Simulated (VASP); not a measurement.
# Ag3O4 (Pm-3m) in VASP: further runs

The runs below take Ag3O4 through single point, relaxation of cell and atoms, with PBE.

Everything below comes from runs of VASP 6.6.1. Logs are shortened: lines on timing, memory, paths and dates and some standing lists are left out, and cuts for length are marked.

## (1) The cell of the first run

It takes space group Pm-3m (No. 221, cubic). The conventional cell has a = 4.471 Å, b = 4.471 Å, c = 4.471 Å, α = 90.00°, β = 90.00°, γ = 90.00°. Ag (site symmetry 4/mmm) has 6 O at 2.24 Å within 3.0 Å. O (site symmetry m-3m) has 6 Ag at 2.24 Å within 3.0 Å. Within 3.0 Å of O (site symmetry 4/mmm) lie 4 Ag at 2.24 Å.

## (2) Single point, PBE

INCAR

```
PREC = Accurate
ENCUT = 520
EDIFF = 1E-7
ISMEAR = 0
SIGMA = 0.1
LREAL = False
LASPH = True
NELM = 100
ALGO = Normal
ISIF = 2
LWAVE = False
LCHARG = True
GGA = PE
LELF = True
LVHAR = True
NBANDS = 38
```

KPOINTS

```
Automatic mesh
0
Gamma
  8 8 8
```

POSCAR

```
Ag3O4
1.0
    4.4713141479      0.0000000000      0.0000000000
    0.0000000000      4.4713141479      0.0000000000
    0.0000000000      0.0000000000      4.4713141479
Ag O
3 4
Direct
    0.5000000000      0.5000000000      0.0000000000
    0.0000000000      0.5000000000      0.5000000000
    0.5000000000      0.0000000000      0.5000000000
    0.5000000000      0.5000000000      0.5000000000
    0.5000000000      0.0000000000      0.0000000000
    0.0000000000      0.5000000000      0.0000000000
    0.0000000000      0.0000000000      0.5000000000
```

Potentials or basis: VASP PAW PBE potentials, release 64 (Ag, O).

Command:

```bash
$ cat potpaw_PBE.64/Ag/POTCAR potpaw_PBE.64/O/POTCAR > POTCAR
$ mpirun -np 1 vasp_std > vasp.out
```

OUTCAR:

```text
PREC = Accurate
   ENCUT = 520
   EDIFF = 1E-7
   ISMEAR = 0
   LREAL = False
   LASPH = True
   NELM = 100
   ISIF = 2
   GGA = PE

 ion  position               nearest neighbor table
   1  0.500  0.500  0.000-   4 2.24   5 2.24   6 2.24   4 2.24   5 2.24   6 2.24   3 3.16   3 3.16
                             3 3.16   2 3.16   3 3.16   2 3.16   2 3.16   2 3.16
   2  0.000  0.500  0.500-   4 2.24   6 2.24   7 2.24   6 2.24   7 2.24   4 2.24   3 3.16   3 3.16
                             1 3.16   1 3.16   3 3.16   1 3.16   1 3.16   3 3.16
   3  0.500  0.000  0.500-   4 2.24   5 2.24   7 2.24   5 2.24   4 2.24   7 2.24   2 3.16   1 3.16
                             2 3.16   1 3.16   1 3.16   2 3.16   1 3.16   2 3.16
   4  0.500  0.500  0.500-   1 2.24   2 2.24   3 2.24   1 2.24   3 2.24   2 2.24
   5  0.500  0.000  0.000-   1 2.24   3 2.24   3 2.24   1 2.24
   6  0.000  0.500  0.000-   1 2.24   2 2.24   2 2.24   1 2.24
   7  0.000  0.000  0.500-   2 2.24   3 2.24   2 2.24   3 2.24

  LATTYP: Found a simple cubic cell.
 ALAT       =     4.4713141479

  Lattice vectors:

 A1 = (   4.4713141479,   0.0000000000,   0.0000000000)
 A2 = (   0.0000000000,   4.4713141479,   0.0000000000)
 A3 = (   0.0000000000,   0.0000000000,   4.4713141479)

Analysis of symmetry for initial positions (statically):
=====================================================================
 Subroutine PRICEL returns:
 Original cell was already a primitive cell.

 Routine SETGRP: Setting up the symmetry group for a
 simple cubic supercell.

 Subroutine GETGRP returns: Found 48 space group operations
 (whereof 48 operations were pure point group operations)
 out of a pool of 48 trial point group operations.

The static configuration has the point symmetry O_h .

Analysis of symmetry for dynamics (positions and initial velocities):
=====================================================================
 Subroutine PRICEL returns:
 Original cell was already a primitive cell.

 Routine SETGRP: Setting up the symmetry group for a
 simple cubic supercell.

 Subroutine GETGRP returns: Found 48 space group operations
 (whereof 48 operations were pure point group operations)
 out of a pool of 48 trial point group operations.

The dynamic configuration has the point symmetry O_h .

 Subroutine INISYM returns: Found 48 space group operations
 (whereof 48 operations are pure point group operations),
 and found     1 'primitive' translations

----------------------------------------------------------------------------------------

[... 103 lines left out ...]
   LREAL  =      F    real-space projection
   EDIFFG = 0.1E-05   stopping-criterion for IOM
   NSW    =      0    number of steps for IOM
   IBRION =     -1    ionic relax: 0-MD 1-quasi-New 2-CG
   NFREE  =      0    steps in history (QN), initial steepest desc. (CG)
   ISIF   =      2    stress and relaxation
   ISYM   =      2    0-nonsym 1-usesym 2-fastsym
   POTIM  = 0.5000    time-step for ionic-motion
   TEBEG  =    0.0;   TEEND  =   0.0 temperature during run
   PSTRESS=    0.0 pullay stress
   NELECT =      57.0000    total number of electrons
   NUPDOWN=      -1.0000    fix difference up-down
   EMIN   =  10.00;   EMAX   =-10.00  energy-range for DOS
   EFERMI =   0.00;   METHOD = LEGACY
   ISMEAR =     0;   SIGMA  =   0.10  broadening in eV -4-tet -1-fermi 0-gaus
   EFERMI_NEDOS =   21; number of points for ismear=-14 and -15
   IALGO  =     38    algorithm
   IMIX   =      4    mixing-type and parameters
     AMIX     =   0.40;   BMIX     =  1.00
     AMIX_MAG =   1.60;   BMIX_MAG =  1.00
  volume/ion in A,a.u.               =      12.77        86.18
  Fermi-wavevector in a.u.,A,eV,Ry     =   1.409066  2.662748 27.013910  1.985466
  Thomas-Fermi vector in A             =   2.531160
   LORBIT       =      0    0 simple, 1 ext, 2 COOP (PROOUT), +10 PAW based schemes
   GGA     = PE    functional components
   LHFCALC =     F    Hartree Fock is set to
   AEXX    =    0.0000 exact exchange contribution
   IVDW    =     0    specifies the selected vdW correction
   LEPSILON=     F    determine dielectric tensor
   LRPA    =     F    only Hartree local field effects (RPA)
 non-spin polarized calculation
 Gauss-broadening in eV      SIGMA  =   0.10
  energy-cutoff  :      520.00
  volume of cell :       89.39
 maximum number of plane-waves:      2469
 NGX is ok and might be reduce to    36
   NGX = 17   NGY = 17   NGZ = 17

 number of electron      56.9999997 magnetization

 Free energy of the ion-electron system (eV)
  ---------------------------------------------------
  ext. energy  EPLUGINS =         0.00000000
  ---------------------------------------------------
  free energy    TOTEN  =       -26.23816549 eV

  energy without entropy =      -26.21746774  energy(sigma->0) =      -26.22781661

 E-fermi :   4.2348     XC(G=0): -11.2792

 val. band max:        4.2283649596   @ k =   0.5000   0.3750   0.3750
 cond. band min:       4.2463865438   @ k =   0.3750   0.1250   0.1250
 fundamental gap:      0.0180215842
 Fermi energy:         4.2348256215

 k-point     1 :       0.0000    0.0000    0.0000
  band No.  band energies     occupation
      1     -14.2363      2.00000
      2     -12.8450      2.00000
      3     -12.4146      2.00000
      4     -12.4146      2.00000
      5      -0.2430      2.00000
      6      -0.2430      2.00000
[... 973 lines left out ...]
     37      15.2979      0.00000
     38      15.8289      0.00000

 [... further k-points ...]
[... 5 lines left out ...]
  --------------------------------------------------------------------------------------
  -------------------------------------------------------------------------------------
  Total       -0.1024410     -0.1024410     -0.1024410      0.0000000     -0.0000000     -0.0000000
  in kB       -1.8360267     -1.8360267     -1.8360267      0.0000000     -0.0000000     -0.0000000
  external PRESSURE =      -1.8360267 kB  Pullay stress =       0.0000000 kB

 VOLUME and BASIS-vectors are now :
 -----------------------------------------------------------------------------
  energy-cutoff  :      520.00
  volume of cell :       89.39
      direct lattice vectors                 reciprocal lattice vectors
     4.471314148  0.000000000  0.000000000     0.223647896  0.000000000  0.000000000
     0.000000000  4.471314148  0.000000000     0.000000000  0.223647896  0.000000000
     0.000000000  0.000000000  4.471314148     0.000000000  0.000000000  0.223647896

 POSITION                                       TOTAL-FORCE (eV/Angst)
 -----------------------------------------------------------------------------------
      2.23566      2.23566      0.00000         0.000000      0.000000      0.000000
      0.00000      2.23566      2.23566         0.000000      0.000000      0.000000
      2.23566      0.00000      2.23566         0.000000      0.000000      0.000000
      2.23566      2.23566      2.23566         0.000000      0.000000      0.000000
      2.23566      0.00000      0.00000         0.000000      0.000000      0.000000
      0.00000      2.23566      0.00000         0.000000      0.000000      0.000000
      0.00000      0.00000      2.23566         0.000000      0.000000      0.000000
 -----------------------------------------------------------------------------------
    total drift:                                0.000000      0.000000      0.000000

  FREE ENERGIE OF THE ION-ELECTRON SYSTEM (eV)
  ---------------------------------------------------
  free  energy   TOTEN  =       -26.2381654863 eV

  energy  without entropy=      -26.2174677361  energy(sigma->0) =      -26.22781661
```

OSZICAR:

```text
N       E                     dE             d eps       ncg     rms          rms(c)
DAV:   1     0.437547061002E+03    0.43755E+03   -0.30447E+04  2660   0.148E+03
DAV:   2    -0.749363068178E+01   -0.44504E+03   -0.42789E+03  3070   0.364E+02
DAV:   3    -0.357725684063E+02   -0.28279E+02   -0.27878E+02  3046   0.943E+01
DAV:   4    -0.360615536821E+02   -0.28899E+00   -0.28872E+00  2908   0.103E+01
DAV:   5    -0.360635226433E+02   -0.19690E-02   -0.19687E-02  2988   0.845E-01    0.249E+01
DAV:   6    -0.294129817992E+02    0.66505E+01   -0.41089E+01  3108   0.651E+01    0.295E+01
DAV:   7    -0.269973272668E+02    0.24157E+01   -0.20028E+01  2964   0.292E+01    0.119E+01
DAV:   8    -0.264754684718E+02    0.52186E+00   -0.61274E+00  3514   0.120E+01    0.866E+00
DAV:   9    -0.262870096808E+02    0.18846E+00   -0.68599E-01  2942   0.473E+00    0.348E+00
DAV:  10    -0.262434887703E+02    0.43521E-01   -0.12010E-01  2798   0.207E+00    0.835E-01
DAV:  11    -0.262393281493E+02    0.41606E-02   -0.13093E-02  2894   0.667E-01    0.388E-01
DAV:  12    -0.262380799304E+02    0.12482E-02   -0.37920E-03  2980   0.351E-01    0.792E-02
DAV:  13    -0.262381913858E+02   -0.11146E-03   -0.85402E-04  2948   0.178E-01    0.523E-02
DAV:  14    -0.262381659374E+02    0.25448E-04   -0.13585E-04  2948   0.792E-02    0.187E-02
DAV:  15    -0.262381653876E+02    0.54974E-06   -0.14965E-05  2924   0.244E-02    0.419E-03
DAV:  16    -0.262381657711E+02   -0.38350E-06   -0.14858E-06  2888   0.673E-03    0.358E-03
DAV:  17    -0.262381655333E+02    0.23780E-06   -0.38766E-07  2310   0.381E-03    0.138E-03
DAV:  18    -0.262381654863E+02    0.46998E-07   -0.11306E-07  2040   0.191E-03
   1 F= -.26238165E+02 E0= -.26227817E+02  d E =-.206978E-01
```

stdout:

```text
POSCAR found type information on POSCAR AgO
 POSCAR found :  2 types and       7 ions
 scaLAPACK will be used
 LDA part: xc-table for (Slater+PW92), standard interpolation
 POSCAR, INCAR and KPOINTS ok, starting setup
 FFT: planning ... GRIDC
 FFT: planning ... GRID_SOFT
 FFT: planning ... GRID
 WAVECAR not read
 entering main loop
```

It took 86 s on 1 thread of Intel Xeon 6975P-C (Granite Rapids), shared host; peak memory 0.24 GiB.

Results:

* Free energy: -26.2382 eV
* Pressure: -0.2 GPa

Caveat: an odd number of electrons without spin polarisation forces a metal; a magnetic or distorted state may lie lower.

## (3) Relaxation of cell and atoms, PBE

This run uses another cell than the first one, of 12.81 Å³/atom, 1.003 times its volume.

INCAR

```
SYSTEM = Ag3O4
ALGO = Normal ; EDIFF = 1E-7
EDIFFG = -0.01 ; ENCUT = 600
GGA = PE ; IBRION = 2
ISIF = 3 ; ISMEAR = 0
LASPH = .TRUE. ; LCHARG = .FALSE.
LREAL = .FALSE. ; LWAVE = .FALSE.
NELM = 100 ; NSW = 100
PREC = Accurate ; SIGMA = 0.1
```

KPOINTS

```
k-points
0
G
  8 8 8
  0 0 0
```

POSCAR: that of step 2 with these lines changed.

```diff
@@ -2,5 +2,5 @@
 1.0
-    4.4713141479      0.0000000000      0.0000000000
-    0.0000000000      4.4713141479      0.0000000000
-    0.0000000000      0.0000000000      4.4713141479
+    4.4753454482      0.0000000000      0.0000000000
+    0.0000000000      4.4753454482      0.0000000000
+    0.0000000000      0.0000000000      4.4753454482
 Ag O
```

Potentials or basis: VASP PAW PBE potentials, release 64 (Ag, O).

Command:

```bash
$ cat potpaw_PBE.64/Ag/POTCAR potpaw_PBE.64/O/POTCAR > POTCAR
$ mpirun -np 1 vasp_std > vasp.out
```

It took 2.6 min on 1 thread of Intel Xeon 6975P-C (Granite Rapids), shared host; peak memory 0.27 GiB.

Results (log left out):

| Item | Value |
| --- | --- |
| Free energy | -26.2441 eV |
| Relaxed volume | 12.74 Å³/atom |
| Relaxed cell | a = 4.468 Å, b = 4.468 Å, c = 4.468 Å, α = 90.00°, β = 90.00°, γ = 90.00° |
| Space group after relaxing (to 0.05 Å) | Pm-3m (No. 221) |
| Energy gained by relaxing | 0.1 meV/atom |
| Ionic steps | 3 |
| Pressure after relaxing | 0.0 GPa |

The path:
```tsv
step	energy change (eV)	largest force (eV/Å)	pressure (GPa)	volume (Å³)
1	0.0000	0.0000	-0.65	89.64
2	-0.0008	0.0000	0.29	88.96
3	-0.0009	0.0000	0.00	89.17
```

Final structure:
```yaml
crystal:
  lattice:
    - [4.46759, 0.00000, 0.00000]
    - [0.00000, 4.46759, 0.00000]
    - [0.00000, 0.00000, 4.46759]
  atoms:
    - { symbol: Ag, position: [0.50000, 0.50000, 0.00000] }
    - { symbol: Ag, position: [0.00000, 0.50000, 0.50000] }
    - { symbol: Ag, position: [0.50000, 0.00000, 0.50000] }
    - { symbol: O, position: [0.50000, 0.50000, 0.50000] }
    - { symbol: O, position: [0.50000, 0.00000, 0.00000] }
    - { symbol: O, position: [0.00000, 0.50000, 0.00000] }
    - { symbol: O, position: [0.00000, 0.00000, 0.50000] }
```

Levels at points of the mesh, in eV from the Fermi level:
| k point | band 25 | band 26 | band 27 | band 28 | band 29 | band 30 | band 31 | band 32 |
| --- | --- | --- | --- | --- | --- | --- | --- | --- |
| (0.00, 0.00, 0.00) | -2.37 | -2.33 | -2.33 | -2.33 | -0.67 | -0.67 | -0.67 | 2.25 |
| (0.50, 0.00, 0.00) | -1.71 | -1.35 | -0.94 | -0.72 | -0.32 | -0.32 | -0.17 | 5.64 |
| (0.50, 0.50, 0.00) | -1.43 | -0.76 | -0.31 | -0.06 | 1.18 | 1.18 | 1.46 | 7.04 |
| (0.50, 0.50, 0.50) | 0.09 | 1.08 | 1.08 | 1.08 | 1.57 | 1.57 | 1.57 | 6.21 |

Caveat: an odd number of electrons without spin polarisation forces a metal; a magnetic or distorted state may lie lower.
